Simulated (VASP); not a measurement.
# Li in VASP: a series of runs, part 2 of 2

VASP 6.6.1. The steps go on from the part before.

## Step 4: Relaxation of cell and atoms, PBE

INCAR

```
PREC = Accurate
ENCUT = 600
EDIFF = 1E-6
ISMEAR = 0
SIGMA = 0.2
LREAL = F
LASPH = T
NELM = 100
ALGO = Normal
ISIF = 3
LWAVE = F
LCHARG = F
GGA = PE
IBRION = 2
NSW = 80
EDIFFG = -0.025
```

KPOINTS

```
regular mesh
0
Gamma
  8 4 4
```

POSCAR

```
Li
1.0
   -0.0000270766     -2.7376521137      0.0178709940
   -5.4361123263     -0.0000541531      0.0059544639
    0.0059544639      0.0357419880     -5.3799333238
Li
4
Direct
   -0.0176163094     -0.0100391054     -0.0001254795
    0.0098633778      0.0034108931      0.5002853291
    0.0133358726      0.4977187148      0.0015774638
   -0.0055829410      0.5089094975      0.4982626866
```

Potentials or basis: VASP PAW PBE potentials, release 64 (Li_sv).

Command:

```sh
$ cat potpaw_PBE.64/Li_sv/POTCAR > POTCAR
$ mpirun -np 1 vasp_std > vasp.out
```

OUTCAR:

```text
PREC = Accurate
   ENCUT = 600
   EDIFF = 1E-6
   ISMEAR = 0
   LREAL = F
   LASPH = T
   NELM = 100
   ISIF = 3
   GGA = PE
   IBRION = 2
   NSW = 80
   EDIFFG = -0.025

 ion  position               nearest neighbor table
   1  0.982  0.990  1.000-
   2  0.010  0.003  0.500-
   3  0.013  0.498  0.002-
   4  0.994  0.509  0.498-

  LATTYP: Found a triclinic cell.
 ALAT       =     6.0686112147
 B/A-ratio  =     0.4511263526
 C/A-ratio  =     0.8957758860
 COS(alpha) =     0.0000270019
 COS(beta)  =     0.0019644798
 COS(gamma) =     0.4628028228

  Lattice vectors:

 A1 = (   0.0059815405,   2.7733941017,  -5.3978043178)
 A2 = (   0.0000270766,   2.7376521137,  -0.0178709940)
 A3 = (   5.4361123263,   0.0000541531,  -0.0059544639)

Analysis of symmetry for initial positions (statically):
=====================================================================
 Subroutine PRICEL returns:
 Original cell was already a primitive cell.

 Routine SETGRP: Setting up the symmetry group for a
 triclinic supercell.

 Subroutine GETGRP returns: Found  1 space group operations
 (whereof  1 operations were pure point group operations)
[... 287 lines left out ...]

------------------------ aborting loop because EDIFF is reached ----------------------------------------
[... 71 lines left out ...]
--------------------------------------- Ionic step       59  -------------------------------------------

 number of electron      11.9999999 magnetization

 Free energy of the ion-electron system (eV)
  ---------------------------------------------------
  ext. energy  EPLUGINS =         0.00000000
  ---------------------------------------------------
  free energy    TOTEN  =        -7.66060993 eV

  energy without entropy =       -7.63580480  energy(sigma->0) =       -7.64820737

 E-fermi :   0.7285     XC(G=0):  -7.1187

 val. band max:        0.7282309265   @ k =  -0.1250   0.5000   0.2500
 cond. band min:       0.7606362393   @ k =   0.3750   0.5000   0.2500
 fundamental gap:      0.0324053128
 Fermi energy:         0.7284760140

 k-point     1 :       0.0000    0.0000    0.0000
  band No.  band energies     occupation
      1     -45.7701      2.00000
      2     -45.7506      2.00000
      3     -45.7451      2.00000
      4     -45.7433      2.00000
      5      -2.8885      2.00000
      6       0.7668      0.78665
      7       1.2666      0.00014
      8       1.3251      0.00002
      9       3.8589      0.00000
     10       5.2601      0.00000
[... 287 lines left out ...]
 k-point    24 :      -0.3750    0.0000    0.2500
  band No.  band energies     occupation
      1     -45.7570      2.00000
      2     -45.7476      2.00000
      3     -45.7442      2.00000
      4     -45.7410      2.00000
      5      -1.2115      2.00000
      6       2.2605      0.00000
      7       2.5020      0.00000
      8       2.6400      0.00000
      9       3.8029      0.00000
     10       4.0707      0.00000

 [... further k-points ...]

------------------------ aborting loop because EDIFF is reached ----------------------------------------

  FORCE on cell =-STRESS in cart. coord.  units (eV):
  Direction    XX          YY          ZZ          XY          YZ          ZX
  --------------------------------------------------------------------------------------
  -------------------------------------------------------------------------------------
  Total        0.0558024     -0.0112527      0.0195142      0.0207288      0.0175593      0.0584938
  in kB        1.1366636     -0.2292108      0.3974929      0.4222352      0.3576740      1.1914869
  external PRESSURE =       0.4349819 kB  Pullay stress =       0.0000000 kB
[... 19 lines left out ...]
  FREE ENERGIE OF THE ION-ELECTRON SYSTEM (eV)
  ---------------------------------------------------
  free  energy   TOTEN  =        -7.6606099268 eV

  energy  without entropy=       -7.6358048044  energy(sigma->0) =       -7.64820737

 reached required accuracy - stopping structural energy minimisation
```

OSZICAR:

```text
N       E                     dE             d eps       ncg     rms          rms(c)
DAV:   1     0.294371279568E+02    0.29437E+02   -0.58786E+03  1360   0.125E+03
DAV:   2     0.270198278444E+01   -0.26735E+02   -0.26061E+02  1494   0.196E+02
DAV:   3    -0.674320203754E+01   -0.94452E+01   -0.93582E+01  2652   0.619E+01
[... 491 lines left out ...]
DAV:   2    -0.766058149328E+01   -0.27428E-02   -0.28197E-02  1586   0.186E+00    0.345E-01
DAV:   3    -0.766060195516E+01   -0.20462E-04   -0.20915E-03  2394   0.447E-01    0.374E-02
DAV:   4    -0.766061120038E+01   -0.92452E-05   -0.12572E-04  1616   0.109E-01    0.118E-02
DAV:   5    -0.766061019521E+01    0.10052E-05   -0.87921E-06  1992   0.265E-02    0.279E-03
DAV:   6    -0.766060992677E+01    0.26844E-06   -0.68893E-07   916   0.120E-02
  59 F= -.76606099E+01 E0= -.76482074E+01  d E =-.272952E-02
```

It took 16 min on 1 thread of Intel Xeon Platinum 8559C (Emerald Rapids), shared host; peak memory 0.24 GiB.

What came out:

- Free energy: -7.6606 eV
- Relaxed volume: 19.66 Å³/atom
- Relaxed cell: a = 3.079 Å, b = 5.217 Å, c = 5.182 Å, α = 99.84°, β = 105.96°, γ = 90.96°
- Space group after relaxing (to 0.1 Å): I4/mmm (No. 139)
- Energy gained by relaxing: 127.3 meV/atom
- Ionic steps: 59
- Pressure after relaxing: 0.0 GPa
- Largest force after relaxing: 0.024 eV/Å
- Band gap on the k mesh: zero (bands 6 and 7 overlap by 2.65 eV)

Forces on the atoms (eV/Å):
```
Li   0.019  0.010  0.009
Li  -0.001 -0.020  0.011
Li  -0.012  0.009 -0.004
Li  -0.007  0.001 -0.016
```

Stress tensor (GPa, compression positive):
```
 0.11  0.04  0.12
 0.04 -0.02  0.04
 0.12  0.04  0.04
```

The path:
```tsv
step	energy change (eV)	largest force (eV/Å)	pressure (GPa)	volume (Å³)
1	0.0000	0.0881	0.20	80.06
3	-0.0056	0.0558	0.03	81.08
5	-0.0106	0.0513	-0.08	81.82
7	-0.0174	0.2194	-0.51	85.02
9	-0.0193	0.1704	-0.40	84.09
11	-0.0242	0.1965	-0.45	84.41
13	-0.0459	0.2794	-0.59	85.52
15	-0.0769	0.3916	-0.84	86.48
17	-0.0912	0.3924	-0.84	85.84
19	-0.1651	0.2998	-0.22	81.06
21	-0.1906	0.2003	0.54	76.66
23	-0.2109	0.0878	0.07	78.33
25	-0.2199	0.1189	-0.08	79.42
27	-0.2386	0.1170	-0.06	79.65
29	-0.3010	0.1647	0.00	80.32
31	-0.3060	0.1729	0.01	80.47
33	-0.3130	0.2089	-0.10	81.30
35	-0.3291	0.1682	-0.07	80.96
37	-0.4058	0.1029	0.01	80.38
39	-0.4108	0.0998	0.03	80.24
41	-0.4218	0.0943	-0.02	80.48
43	-0.4402	0.0780	-0.05	80.11
45	-0.4505	0.0837	0.03	79.42
47	-0.4633	0.0642	0.03	79.12
49	-0.4718	0.0482	0.03	79.04
51	-0.4815	0.1020	-0.08	79.61
53	-0.4883	0.1128	0.00	79.22
55	-0.4970	0.0815	0.07	78.76
57	-0.5064	0.0446	-0.13	79.34
59	-0.5093	0.0237	0.04	78.66
```

Final structure:
```cif
data_structure
_symmetry_space_group_name_H-M 'P 1'
_symmetry_Int_Tables_number 1
_cell_length_a 3.0786
_cell_length_b 5.2169
_cell_length_c 5.1816
_cell_angle_alpha 99.844
_cell_angle_beta 105.959
_cell_angle_gamma 90.965
_cell_volume 78.66
loop_
_atom_site_label
_atom_site_type_symbol
_atom_site_fract_x
_atom_site_fract_y
_atom_site_fract_z
_atom_site_occupancy
Li1 Li 0.63236 0.87828 0.00135 1
Li2 Li 0.36568 0.12343 0.50132 1
Li3 Li 0.13122 0.37574 0.99930 1
Li4 Li 0.87074 0.62255 0.49803 1
```

Caveat: the cutoff is under 1.25 times the usual one of these potentials, so pressure, stress and relaxed cells hold a basis-set (Pulay) error.

## Step 5: Overview

| task | cell | k mesh | cutoff (eV) | smearing | gap on the mesh (eV) | pressure (GPa) | relaxed volume (Å³/atom) |
| --- | --- | --- | --- | --- | --- | --- | --- |
| single point | a = 2.733 Å, 1 atom, atomic positions A | 20 × 20 × 20 | 520 | gaussian 0.1 eV | none | - | - |
| relaxation of cell and atoms | relaxed from a = 2.733 Å, 1 atom, atomic positions A | 20 × 20 × 20 | 600 | gaussian 0.1 eV | none | 0.0 | 20.23 |
| relaxation of cell and atoms | relaxed from a = 2.738, b = 5.436, c = 5.380 Å, angles 90.1, 90.8, 90.0°, 4 atoms, atomic positions B | 8 × 4 × 4 | 600 | gaussian 0.2 eV | none | 0.0 | 19.66 |

Alike in all rows: level PBE; potentials or basis VASP PAW PBE potentials, release 64 (Li_sv); no spin polarisation.

Caveats: the cutoff is under 1.25 times the usual one of these potentials, so pressure, stress and relaxed cells hold a basis-set (Pulay) error.

Absolute energies hang on the potentials; compare differences alone.

The gap in the log of VASP goes by the Fermi energy; the results here count the filled bands.